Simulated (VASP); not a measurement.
# Si3GeC4 (P1) in VASP: further runs, part 2 of 2

VASP 6.6.1. Earlier steps stand in the parts before.

**3. Relaxation of volume and atoms at fixed shape, PBEsol**

INCAR reads:

```
SYSTEM = Si3GeC4
  PREC = Accurate
  ENCUT = 600
  EDIFF = 1E-7
  ISMEAR = -1
  SIGMA = 0.05
  LREAL = Auto
  LASPH = .True.
  NELM = 120
  ALGO = Normal
  ISIF = 8
  LWAVE = .False.
  LCHARG = .False.
  GGA = PS
  IBRION = 2
  NSW = 100
  EDIFFG = -0.03
  ISYM = 0
  GGA_COMPAT = .False.
  NELMIN = 4
```

KPOINTS reads:

```
Automatic mesh
0
Gamma
  1 1 1
  0.25 0.25 0.25
```

POSCAR reads:

```
Si3GeC4
1.0
    8.8177220000      0.0000000000      0.0000000000
    0.0000000000      8.8177220000      0.0000000000
    0.0000000000      0.0000000000      8.8177220000
Ge Si C
8 24 32
Direct
    0.9995050000      0.0000950000      0.9988890000
    0.5020800000      0.9976950000      0.4958210000
    0.4983800000      0.4982450000      0.5025510000
    0.2482760000      0.7476420000      0.5000730000
    0.7463950000      0.2510290000      0.4950080000
    0.7491620000      0.7484980000      0.5005670000
    0.7524020000      0.4993380000      0.2477700000
    0.4983370000      0.7463180000      0.2532610000
    0.0012250000      0.9973380000      0.4978160000
    0.9969430000      0.5000840000      0.9983060000
    0.9972510000      0.4997730000      0.4984780000
    0.5017730000      0.0009290000      0.9970040000
    0.5007370000      0.4979200000      0.9986450000
    0.2491560000      0.2492870000      0.9976290000
    0.2473490000      0.2489540000      0.4985710000
    0.2450100000      0.7508300000      0.9992260000
    0.7504910000      0.2529410000      0.0024450000
    0.7494510000      0.7489010000      0.9992790000
    0.2510340000      0.0049050000      0.2482680000
    0.2492800000      0.9988200000      0.7497900000
    0.2511430000      0.5004110000      0.2462480000
    0.2544800000      0.4955810000      0.7445530000
    0.7487490000      0.9999110000      0.2513250000
    0.7515260000      0.9946930000      0.7492170000
    0.7487760000      0.4973550000      0.7485340000
    0.0007890000      0.2470320000      0.2507780000
    0.0017700000      0.2516220000      0.7539230000
    0.9997130000      0.7488610000      0.2539520000
    0.0005050000      0.7508690000      0.7504070000
    0.4993780000      0.2503970000      0.2545720000
    0.4977350000      0.2492430000      0.7512190000
    0.5027250000      0.7539200000      0.7450970000
    0.1242250000      0.1241440000      0.1268360000
    0.1243710000      0.1208140000      0.6205050000
    0.1288490000      0.6290430000      0.1241910000
    0.1246570000      0.6279200000      0.6252630000
    0.6225510000      0.1273820000      0.1260540000
    0.6238640000      0.1234640000      0.6254440000
    0.6295850000      0.6247250000      0.1274300000
    0.6249060000      0.6258870000      0.6248520000
    0.3771080000      0.3751160000      0.1237140000
    0.3746380000      0.3759030000      0.6248660000
    0.3769020000      0.8756380000      0.1288360000
    0.3769710000      0.8741690000      0.6242200000
    0.8780430000      0.3734790000      0.1281520000
    0.8750700000      0.3801620000      0.6255680000
    0.8718820000      0.8742270000      0.1275830000
    0.8742160000      0.8754040000      0.6264770000
    0.3726790000      0.1256920000      0.3745140000
    0.3719140000      0.1262370000      0.8775330000
    0.3749370000      0.6264530000      0.3766770000
    0.3773760000      0.6278660000      0.8734140000
    0.8764650000      0.1267740000      0.3756350000
    0.8762340000      0.1244100000      0.8741200000
    0.8724250000      0.6240140000      0.3780120000
    0.8766320000      0.6250210000      0.8757950000
    0.1254380000      0.3776650000      0.3723910000
    0.1249610000      0.3756270000      0.8737890000
    0.1232820000      0.8751100000      0.3737020000
    0.1276810000      0.8759570000      0.8748600000
    0.6263110000      0.3782970000      0.3747610000
    0.6266570000      0.3768150000      0.8749230000
    0.6277250000      0.8751120000      0.3781540000
    0.6285730000      0.8740690000      0.8741290000
```

Potentials or basis: VASP PAW PBE potentials, release 64 (Ge_d, Si, C).

On the command line:

```sh
cat potpaw_PBE.64/Ge_d/POTCAR potpaw_PBE.64/Si/POTCAR potpaw_PBE.64/C/POTCAR > POTCAR
mpirun -np 1 vasp_std > vasp.out
```

Run time: 88 min. Hardware: 1 thread of AMD EPYC 9R45 (Zen 5), shared host; peak memory 0.95 GiB.

The run converged. Its results:

- Free energy: -492.3396 eV
- Relaxed volume: 10.72 Å³/atom
- Relaxed cell: a = 8.818 Å, b = 8.818 Å, c = 8.818 Å, α = 90.00°, β = 90.00°, γ = 90.00°
- Space group after relaxing (to 0.1 Å): P1 (No. 1)
- Energy gained by relaxing: 32.2 meV/atom
- Ionic steps: 12
- Pressure after relaxing: 0.0 GPa
- Largest force after relaxing: 0.019 eV/Å
- Band gap on the k mesh: 2.36 eV

Forces on the atoms (eV/Å):
```
Ge  -0.003  0.000  0.003
Ge   0.004 -0.004  0.009
Ge   0.007  0.009 -0.011
Ge   0.001  0.001  0.006
Ge   0.015 -0.005  0.004
Ge  -0.002  0.014 -0.007
Ge  -0.006  0.015  0.002
Ge   0.003  0.013 -0.003
Si   0.005  0.006  0.000
Si  -0.011  0.007  0.001
Si  -0.008  0.007  0.000
Si   0.001 -0.007 -0.004
Si   0.003  0.002  0.015
Si   0.002  0.001  0.011
Si   0.011 -0.003  0.006
Si  -0.011 -0.011  0.005
Si  -0.010 -0.004 -0.002
Si  -0.004  0.005  0.001
Si   0.004  0.001  0.008
Si   0.005  0.001 -0.005
Si   0.007 -0.005  0.007
Si  -0.004  0.007 -0.008
Si   0.009  0.000 -0.004
Si  -0.006 -0.001 -0.006
Si   0.005 -0.002 -0.013
Si  -0.004  0.000  0.007
Si  -0.007  0.002 -0.001
Si   0.001  0.001  0.009
Si   0.000  0.006 -0.011
Si   0.005 -0.015  0.010
Si   0.004  0.011 -0.008
Si   0.001 -0.006  0.005
C    0.003  0.005  0.012
C    0.010 -0.002 -0.016
C   -0.002 -0.008  0.009
C   -0.005 -0.002 -0.009
C   -0.003 -0.011 -0.009
C    0.006  0.001 -0.006
C   -0.010  0.008 -0.008
C    0.002  0.003 -0.004
C    0.008 -0.006  0.006
C    0.001  0.007 -0.003
C   -0.011  0.001  0.000
C    0.007 -0.005 -0.002
C   -0.007  0.002  0.004
C    0.002  0.004 -0.012
C   -0.005 -0.013 -0.002
C   -0.005  0.002 -0.008
C   -0.001 -0.011  0.009
C    0.010  0.010  0.001
C   -0.001 -0.004  0.004
C   -0.005 -0.013  0.011
C    0.003  0.001  0.000
C   -0.015 -0.003 -0.006
C    0.004 -0.003  0.002
C   -0.004  0.009  0.002
C   -0.005  0.000  0.008
C    0.004  0.003  0.000
C    0.004 -0.004  0.007
C   -0.003 -0.015 -0.003
C    0.001 -0.003 -0.001
C   -0.007  0.003  0.003
C    0.002  0.003 -0.010
C    0.002 -0.007 -0.003
```

Stress tensor (GPa, compression positive):
```
 0.00  0.01  0.00
 0.01  0.01  0.00
 0.00  0.00 -0.07
```

The path:
```
step  energy change (eV)  largest force (eV/Å)  pressure (GPa)  volume (Å³)
   1              0.0000                2.3743            0.82       685.60
   2             -1.3918                1.6305           -1.31       691.07
   3             -1.6838                1.0019           -0.99       689.43
   4             -1.9854                0.4825            0.56       683.99
   5             -1.9887                0.4189            0.40       684.51
   6             -2.0477                0.2788           -0.02       685.79
   7             -2.0506                0.1812            0.05       685.56
   8             -2.0608                0.0888           -0.10       686.02
   9             -2.0609                0.0903           -0.10       686.03
  10             -2.0633                0.0339            0.05       685.53
  11             -2.0633                0.0333            0.06       685.50
  12             -2.0639                0.0190           -0.02       685.77
```

Final structure:
```
Ge Si C
1.0
     8.81846    0.00000    0.00000
     0.00000    8.81846    0.00000
     0.00000    0.00000    8.81846
Ge Si C
8 24 32
Direct
  0.00030 0.00018 0.99953
  0.49891 0.00232 0.50126
  0.49756 0.49749 0.50216
  0.24685 0.74988 0.50100
  0.75201 0.24911 0.50110
  0.75372 0.75108 0.50243
  0.75265 0.49832 0.24623
  0.49890 0.75091 0.24526
  0.00138 0.00130 0.49967
  0.00163 0.49940 0.99872
  0.00236 0.49893 0.50162
  0.49961 0.00147 0.99880
  0.49916 0.49905 0.99725
  0.25093 0.25111 0.99969
  0.24766 0.24989 0.50017
  0.25002 0.74952 0.99824
  0.74985 0.25000 0.99839
  0.75015 0.74970 0.99788
  0.24866 0.00297 0.24795
  0.25000 0.00055 0.75119
  0.24796 0.49836 0.24755
  0.24868 0.49815 0.75248
  0.75122 0.00063 0.24775
  0.75068 0.00098 0.75243
  0.75129 0.50025 0.75342
  0.00266 0.24972 0.24906
  0.00109 0.25131 0.75024
  0.00107 0.75002 0.24856
  0.00078 0.74906 0.75156
  0.49779 0.24957 0.24647
  0.49865 0.24953 0.75351
  0.50008 0.75014 0.75418
  0.12933 0.13001 0.12680
  0.12497 0.12497 0.62529
  0.12517 0.62522 0.12343
  0.12115 0.62008 0.63031
  0.62520 0.12526 0.12376
  0.62498 0.12568 0.63432
  0.62517 0.62405 0.11467
  0.62508 0.62494 0.63372
  0.37491 0.37591 0.12296
  0.36950 0.36921 0.63061
  0.36961 0.88058 0.11935
  0.37503 0.87441 0.63305
  0.88092 0.36936 0.11923
  0.87919 0.37983 0.62911
  0.87086 0.87014 0.12747
  0.88094 0.88060 0.63073
  0.37015 0.12966 0.37092
  0.37409 0.12535 0.87596
  0.37024 0.62127 0.37050
  0.37442 0.62401 0.87510
  0.87996 0.12139 0.37025
  0.87198 0.12961 0.87114
  0.88446 0.62383 0.37540
  0.87606 0.62539 0.87611
  0.12457 0.37502 0.37525
  0.12555 0.37414 0.87598
  0.12144 0.88003 0.37010
  0.12891 0.87101 0.87114
  0.62133 0.37026 0.37049
  0.62472 0.37481 0.87527
  0.62876 0.87910 0.37142
  0.62573 0.87594 0.87601
```

Levels at points of the mesh, in eV from the valence-band top:
| k point | band 164 | band 165 | band 166 | band 167 | band 168 | band 169 | band 170 | band 171 | band 172 | band 173 |
| --- | --- | --- | --- | --- | --- | --- | --- | --- | --- | --- |
| (0.25, 0.25, 0.25) | -0.48 | -0.45 | -0.39 | -0.02 | 0.00 | 2.36 | 2.38 | 2.39 | 3.57 | 3.60 |

Caveat: the PAW data sets were made with another functional, which shifts forces and pressure a little; a shifted mesh leaves out Γ, where band edges can lie.
